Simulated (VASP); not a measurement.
Write the native input for VASP 6.6.1 that does the following.

```yaml
Task: single point
Functional: PBE
Potentials_or_basis: VASP PAW PBE potentials, release 64 (Sb, S)
Cutoff: 500 eV
k_mesh: 3 × 3 × 3
Occupations: gaussian, width 0.2 eV
Spin: no spin polarisation
Dipole_correction: no
Further_INCAR_settings: ALGO = Normal; EDIFF = 1e-06; NBANDS = 30
```

The structure of Sb7S lies in POSCAR:

```
Sb7S
1.0
    0.0000000000      4.7357865039      4.7357865039
    4.7357865039      0.0000000000      4.7357865039
    4.7357865039      4.7357865039      0.0000000000
Sb S
7 1
Direct
    0.5000000000      0.0000000000      0.0000000000
    0.0000000000      0.5000000000      0.5000000000
    0.0000000000      0.5000000000      0.0000000000
    0.5000000000      0.0000000000      0.5000000000
    0.0000000000      0.0000000000      0.5000000000
    0.5000000000      0.5000000000      0.0000000000
    0.0000000000      0.0000000000      0.0000000000
    0.5000000000      0.5000000000      0.5000000000
```

The cell was generated, and may not be a known phase.

These files were run (other wordings do the same):

INCAR

```
SYSTEM = Sb7S
PREC = Accurate ; ENCUT = 500
EDIFF = 1E-6 ; ISMEAR = 0
SIGMA = 0.2 ; LREAL = .False.
LASPH = .True. ; NELM = 120
ALGO = Normal ; ISIF = 2
LWAVE = .False. ; LCHARG = .True.
GGA = PE ; LELF = .True.
LVHAR = .True. ; NBANDS = 30
GGA_COMPAT = .False.
```

KPOINTS

```
regular mesh
0
Gamma
  3 3 3
  0 0 0
```

Potentials or basis: VASP PAW PBE potentials, release 64 (Sb, S).

Run with:

```console
$ cat potpaw_PBE.64/Sb/POTCAR potpaw_PBE.64/S/POTCAR > POTCAR
$ mpirun -np 1 vasp_std > vasp.out
```

It gave:

| Item | Value |
| --- | --- |
| Pressure | -0.6 GPa |
| Band gap on the k mesh | zero (an odd number of electrons rules out a gap without spin polarisation) |

Caveat: the k points lie up to 0.38 Å⁻¹ apart, too coarse for converged energies and pressures of a metal; spin-orbit coupling is left out, which moves the levels of the heavy elements; an odd number of electrons without spin polarisation forces a metal; a magnetic or distorted state may lie lower.

Wall time 57 s on 1 thread of Intel Xeon 8481C, with other jobs on the host, peak memory 0.34 GiB.
